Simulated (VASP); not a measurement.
# Ga4As3P (P-43m) in VASP: notebook

Ga4As3P is run at these levels: PBE; tasks: single point.

Everything below comes from runs of VASP 6.6.1. Logs are shortened: lines on timing, memory, paths and dates and some standing lists are left out, and cuts for length are marked.

## 1. The cell of the first run

The structure is cubic, space group P-43m (No. 215). Conventional cell: a = 5.612 Å, b = 5.612 Å, c = 5.612 Å, α = 90.00°, β = 90.00°, γ = 90.00°. Within 3.2 Å of P (site symmetry -43m) lie 4 Ga at 2.39 Å. Ga (site symmetry 3m) has 1 P at 2.39 Å and 3 As at 2.44 Å within 3.2 Å. As (site symmetry -42m) has 4 Ga at 2.44 Å within 3.2 Å.

## 2. Single point, PBE

Input file INCAR:

```
  ALGO = Normal
  EDIFF = 1E-6
  ENCUT = 520
  GGA = PE
  ISIF = 2
  ISMEAR = -1
  LASPH = True
  LCHARG = False
  LREAL = False
  LWAVE = False
  NBANDS = 46
  NELM = 80
  PREC = Accurate
  SIGMA = 0.02
```

Input file KPOINTS:

```
k-points
0
Gamma
  4 4 4
```

Input file POSCAR:

```
Ga4As3P
1.0
    5.6115157574      0.0000000000      0.0000000000
    0.0000000000      5.6115157574      0.0000000000
    0.0000000000      0.0000000000      5.6115157574
P Ga As
1 4 3
Direct
    0.0000000000      0.0000000000      0.0000000000
    0.7543427964      0.7543427964      0.7543427964
    0.2456572036      0.2456572036      0.7543427964
    0.2456572036      0.7543427964      0.2456572036
    0.7543427964      0.2456572036      0.2456572036
    0.5000000000      0.5000000000      0.0000000000
    0.5000000000      0.0000000000      0.5000000000
    0.0000000000      0.5000000000      0.5000000000
```

Potentials or basis: VASP PAW PBE potentials, release 64 (P, Ga_d, As).

Run with:

```bash
cat potpaw_PBE.64/P/POTCAR potpaw_PBE.64/Ga_d/POTCAR potpaw_PBE.64/As/POTCAR > POTCAR
mpirun -np 1 vasp_std > vasp.out
```

OUTCAR:

```text
EDIFF = 1E-6
   ENCUT = 520
   GGA = PE
   ISIF = 2
   ISMEAR = -1
   LASPH = True
   LREAL = False
   NELM = 80
   PREC = Accurate

 ion  position               nearest neighbor table
   1  0.000  0.000  0.000-   2 2.39   3 2.39   4 2.39   5 2.39
   2  0.754  0.754  0.754-   1 2.39   6 2.44   7 2.44   8 2.44
   3  0.246  0.246  0.754-   1 2.39   6 2.44   7 2.44   8 2.44
   4  0.246  0.754  0.246-   1 2.39   6 2.44   7 2.44   8 2.44
   5  0.754  0.246  0.246-   1 2.39   6 2.44   7 2.44   8 2.44
   6  0.500  0.500  0.000-   2 2.44   3 2.44   4 2.44   5 2.44
   7  0.500  0.000  0.500-   2 2.44   3 2.44   4 2.44   5 2.44
   8  0.000  0.500  0.500-   2 2.44   3 2.44   4 2.44   5 2.44

  LATTYP: Found a simple cubic cell.
 ALAT       =     5.6115157574

  Lattice vectors:

 A1 = (   5.6115157574,   0.0000000000,   0.0000000000)
 A2 = (   0.0000000000,   5.6115157574,   0.0000000000)
 A3 = (   0.0000000000,   0.0000000000,   5.6115157574)

Analysis of symmetry for initial positions (statically):
=====================================================================
 Subroutine PRICEL returns:
 Original cell was already a primitive cell.

 Routine SETGRP: Setting up the symmetry group for a
 simple cubic supercell.

 Subroutine GETGRP returns: Found 24 space group operations
 (whereof 24 operations were pure point group operations)
 out of a pool of 48 trial point group operations.

The static configuration has the point symmetry T_d .

Analysis of symmetry for dynamics (positions and initial velocities):
=====================================================================
 Subroutine PRICEL returns:
 Original cell was already a primitive cell.

 Routine SETGRP: Setting up the symmetry group for a
 simple cubic supercell.

 Subroutine GETGRP returns: Found 24 space group operations
 (whereof 24 operations were pure point group operations)
 out of a pool of 48 trial point group operations.

The dynamic configuration has the point symmetry T_d .

 Subroutine INISYM returns: Found 24 space group operations
 (whereof 24 operations are pure point group operations),
 and found     1 'primitive' translations
[... 90 lines left out ...]
   ENCUT  =  520.0 eV  38.22 Ry    6.18 a.u.  10.43 10.43 10.43*2*pi/ulx,y,z
   NELM   =     80;   NELMIN=  2; NELMDL= -5     # of ELM steps
   EDIFF  = 0.1E-05   stopping-criterion for ELM
   LREAL  =      F    real-space projection
   EDIFFG = 0.1E-04   stopping-criterion for IOM
   NSW    =      0    number of steps for IOM
   IBRION =     -1    ionic relax: 0-MD 1-quasi-New 2-CG
   NFREE  =      0    steps in history (QN), initial steepest desc. (CG)
   ISIF   =      2    stress and relaxation
   ISYM   =      2    0-nonsym 1-usesym 2-fastsym
   POTIM  = 0.5000    time-step for ionic-motion
   TEBEG  =    0.0;   TEEND  =   0.0 temperature during run
   PSTRESS=    0.0 pullay stress
   NELECT =      72.0000    total number of electrons
   NUPDOWN=      -1.0000    fix difference up-down
   EMIN   =  10.00;   EMAX   =-10.00  energy-range for DOS
   EFERMI =   0.00;   METHOD = LEGACY
   ISMEAR =    -1;   SIGMA  =   0.02  broadening in eV -4-tet -1-fermi 0-gaus
   EFERMI_NEDOS =   21; number of points for ismear=-14 and -15
   IALGO  =     38    algorithm
   IMIX   =      4    mixing-type and parameters
     AMIX     =   0.40;   BMIX     =  1.00
     AMIX_MAG =   1.60;   BMIX_MAG =  1.00
  volume/ion in A,a.u.               =      22.09       149.06
  Fermi-wavevector in a.u.,A,eV,Ry     =   1.213684  2.293529 20.041760  1.473028
  Thomas-Fermi vector in A             =   2.349128
   LORBIT       =      0    0 simple, 1 ext, 2 COOP (PROOUT), +10 PAW based schemes
   GGA     = PE    functional components
   LHFCALC =     F    Hartree Fock is set to
   AEXX    =    0.0000 exact exchange contribution
   IVDW    =     0    specifies the selected vdW correction
   LEPSILON=     F    determine dielectric tensor
   LRPA    =     F    only Hartree local field effects (RPA)
 non-spin polarized calculation
  energy-cutoff  :      520.00
  volume of cell :      176.70
 maximum number of plane-waves:      4780
 NGX is ok and might be reduce to    42
   NGX = 21   NGY = 21   NGZ = 21

 number of electron      71.9999972 magnetization

 Free energy of the ion-electron system (eV)
  ---------------------------------------------------
  ext. energy  EPLUGINS =         0.00000000
  ---------------------------------------------------
  free energy    TOTEN  =       -33.81742480 eV

  energy without entropy =      -33.81742480  energy(sigma->0) =      -33.81742480

 E-fermi :   4.4659     XC(G=0):  -9.6278

 val. band max:        4.0709628559   @ k =   0.0000   0.0000   0.0000
 cond. band min:       4.8490759173   @ k =   0.0000   0.0000   0.0000
 fundamental gap:      0.7781130614
 Fermi energy:         4.4659477792

 k-point     1 :       0.0000    0.0000    0.0000
  band No.  band energies     occupation
      1     -10.7990      2.00000
      2     -10.7990      2.00000
      3     -10.7862      2.00000
      4     -10.6843      2.00000
      5     -10.6843      2.00000
      6     -10.6843      2.00000
[... 479 lines left out ...]
     45       8.7136      0.00000
     46       8.8705      0.00000

------------------------ aborting loop because EDIFF is reached ----------------------------------------

  FORCE on cell =-STRESS in cart. coord.  units (eV):
  Direction    XX          YY          ZZ          XY          YZ          ZX
  --------------------------------------------------------------------------------------
  -------------------------------------------------------------------------------------
  Total        3.1356407      3.1356407      3.1356407     -0.0000000     -0.0000000     -0.0000000
  in kB       28.4312740     28.4312740     28.4312740     -0.0000000     -0.0000000     -0.0000000
  external PRESSURE =      28.4312740 kB  Pullay stress =       0.0000000 kB

 VOLUME and BASIS-vectors are now :
 -----------------------------------------------------------------------------
  energy-cutoff  :      520.00
  volume of cell :      176.70
      direct lattice vectors                 reciprocal lattice vectors
     5.611515757  0.000000000  0.000000000     0.178204970  0.000000000  0.000000000
     0.000000000  5.611515757  0.000000000     0.000000000  0.178204970  0.000000000
     0.000000000  0.000000000  5.611515757     0.000000000  0.000000000  0.178204970

 POSITION                                       TOTAL-FORCE (eV/Angst)
 -----------------------------------------------------------------------------------
      0.00000      0.00000      0.00000        -0.000000     -0.000000     -0.000000
      4.23301      4.23301      4.23301         0.035622      0.035622      0.035622
      1.37851      1.37851      4.23301        -0.035622     -0.035622      0.035622
      1.37851      4.23301      1.37851        -0.035622      0.035622     -0.035622
      4.23301      1.37851      1.37851         0.035622     -0.035622     -0.035622
      2.80576      2.80576      0.00000        -0.000000     -0.000000     -0.000000
      2.80576      0.00000      2.80576        -0.000000     -0.000000     -0.000000
      0.00000      2.80576      2.80576        -0.000000     -0.000000     -0.000000
 -----------------------------------------------------------------------------------
    total drift:                               -0.000000     -0.000000      0.000000

  FREE ENERGIE OF THE ION-ELECTRON SYSTEM (eV)
  ---------------------------------------------------
  free  energy   TOTEN  =       -33.8174248027 eV

  energy  without entropy=      -33.8174248025  energy(sigma->0) =      -33.81742480
```

OSZICAR:

```text
N       E                     dE             d eps       ncg     rms          rms(c)
DAV:   1     0.634692497614E+03    0.63469E+03   -0.32524E+04   994   0.223E+03
DAV:   2     0.710387784837E+02   -0.56365E+03   -0.54220E+03   960   0.603E+02
DAV:   3    -0.281807669580E+02   -0.99220E+02   -0.96588E+02  1068   0.172E+02
DAV:   4    -0.344002137955E+02   -0.62194E+01   -0.61690E+01  1178   0.427E+01
DAV:   5    -0.345600353079E+02   -0.15982E+00   -0.15971E+00  1078   0.689E+00    0.658E+00
DAV:   6    -0.338868627647E+02    0.67317E+00   -0.12549E+00  1332   0.119E+01    0.381E+00
DAV:   7    -0.338124089363E+02    0.74454E-01   -0.62774E-01  1050   0.314E+00    0.145E+00
DAV:   8    -0.338170696459E+02   -0.46607E-02   -0.11945E-01  1158   0.343E+00    0.260E-01
DAV:   9    -0.338166840010E+02    0.38564E-03   -0.18197E-02  1154   0.172E+00    0.900E-02
DAV:  10    -0.338171572586E+02   -0.47326E-03   -0.32194E-03  1068   0.424E-01    0.419E-02
DAV:  11    -0.338173808937E+02   -0.22364E-03   -0.62816E-04  1106   0.172E-01    0.263E-02
DAV:  12    -0.338174150728E+02   -0.34179E-04   -0.86065E-05  1256   0.484E-02    0.107E-02
DAV:  13    -0.338174244440E+02   -0.93712E-05   -0.18140E-05   954   0.184E-02    0.349E-03
DAV:  14    -0.338174248027E+02   -0.35871E-06   -0.67786E-07   692   0.916E-03
   1 F= -.33817425E+02 E0= -.33817425E+02  d E =-.163406E-09
```

Run time: 47 s. Hardware: 1 thread of Intel Xeon 6975P-C (Granite Rapids), shared host; peak memory 0.28 GiB.

What came out:

- Free energy: -33.8174 eV
- Pressure: 2.8 GPa
- Largest force: 0.062 eV/Å
- Band gap on the k mesh: 0.78 eV

Forces in eV/Å, atoms in the order of the input:
```
P    0.000  0.000  0.000
Ga   0.036  0.036  0.036
Ga  -0.036 -0.036  0.036
Ga  -0.036  0.036 -0.036
Ga   0.036 -0.036 -0.036
As   0.000  0.000  0.000
As   0.000  0.000  0.000
As   0.000  0.000  0.000
```

Caveat: semilocal functionals underestimate gaps, and a narrow one can read as zero. A k mesh can miss the band edges.

(Part 1 of 2 ends here.)
